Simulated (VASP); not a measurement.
Yb: single point with PBEsol

The system is Yb.

```xyz
2
Lattice="0.0000 4.1687 4.1687 4.1687 0.0000 4.1687 4.1687 4.1687 0.0000" Properties=species:S:1:pos:R:3 pbc="T T T"
Yb    0.0000    0.0000    0.0000
Yb    2.0843    2.0843    2.0843
```

This isn't the form of Yb at room conditions, which is fcc.

```json
{"Program": "VASP 6.6.1", "Task": "single point", "Functional": "PBEsol", "Potentials or basis": "VASP PAW PBE potentials, release 64 (Yb)", "Cutoff": "600 eV", "k mesh": "5 × 5 × 5", "Occupations": "fermi-dirac, width 0.05 eV", "Spin": "no spin polarisation", "Dipole correction": "no", "Further INCAR settings": "ALGO = Normal; EDIFF = 1e-06; NBANDS = 31"}
```

- Pressure: 0.4 GPa
- Band gap on the k mesh: zero (bands 24 and 25 overlap by 1.13 eV)

Levels at points of the mesh, in eV from the Fermi level:
| k point | band 22 | band 23 | band 24 | band 25 | band 26 | band 27 |
| --- | --- | --- | --- | --- | --- | --- |
| (0.00, 0.00, 0.00) | -0.33 | -0.33 | 1.01 | 1.01 | 1.01 | 1.17 |

Run time: 110 s on 1 thread of Intel(R) Xeon(R) Processor (Emerald Rapids) (shared host), peak memory 0.33 GiB.

Caveat: the PAW data sets were made with another functional, which shifts forces and pressure a little; spin-orbit coupling is left out, which moves the levels of the heavy elements. Spin polarisation is off, so any magnetic state and its effect on volume and gap are missing.
